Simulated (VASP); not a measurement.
Write the native input for VASP 6.6.1 that does the following.

```
Task                   : single point
Functional             : PBE
Dispersion             : D3(BJ)
Potentials or basis    : VASP PAW PBE potentials, release 64 (W_sv, S)
Cutoff                 : 400 eV
k mesh                 : 9 × 9 × 1
Occupations            : gaussian, width 0.05 eV
Spin                   : no spin polarisation
Dipole correction      : yes
Further INCAR settings : ALGO = Normal; EDIFF = 1e-06; NBANDS = 35; NELMDL = -8
```

The structure of WS2 lies in POSCAR:

```
WS2
1.0
    3.1595986028      0.0000000000      0.0000000000
   -1.5797993014      2.7362926558      0.0000000000
    0.0000000000      0.0000000000     23.8037659620
W S
2 4
Direct
    0.0000000000      0.0000000000      0.2552512699
    1.3333333333      0.6666666667      0.5447803718
    0.3333333333      0.6666666667      0.3214568230
    0.3333333333      0.6666666667      0.1890457168
    1.0000000000      0.0000000000      0.6109859249
    1.0000000000      0.0000000000      0.4785748188
```

This cell differs from its parent crystal: layers slid over each other.

These files were run (other wordings do the same):

INCAR

```
PREC = Accurate ; ENCUT = 400
EDIFF = 1E-6 ; ISMEAR = 0
SIGMA = 0.05 ; LREAL = F
LASPH = T ; NELM = 120
ALGO = Normal ; ISIF = 2
LWAVE = F ; LCHARG = F
LDIPOL = T ; IDIPOL = 3
DIPOL = 0.5 0.5 0.400 ; GGA = PE
IVDW = 12 ; NBANDS = 35
GGA_COMPAT = F ; NELMDL = -8
```

KPOINTS

```
regular mesh
0
Gamma
  9 9 1
```

Potentials or basis: VASP PAW PBE potentials, release 64 (W_sv, S).

The run is started by

```bash
$ cat potpaw_PBE.64/W_sv/POTCAR potpaw_PBE.64/S/POTCAR > POTCAR
$ mpirun -np 1 vasp_std > vasp.out
```

It gave:

| Quantity | Value |
| --- | --- |
| Largest force | 0.083 eV/Å |
| Band gap on the k mesh | 1.85 eV (least direct gap 1.91 eV) |
| Dispersion energy per atom | -0.345 eV |

Caveat: the cell differs from its parent crystal (layers slid over each other); spin-orbit coupling is left out, which moves the levels of the heavy elements.

It took 2.1 min on 1 thread of Intel(R) Xeon(R) Processor (Emerald Rapids), with other jobs on the host, peak memory 0.31 GiB.
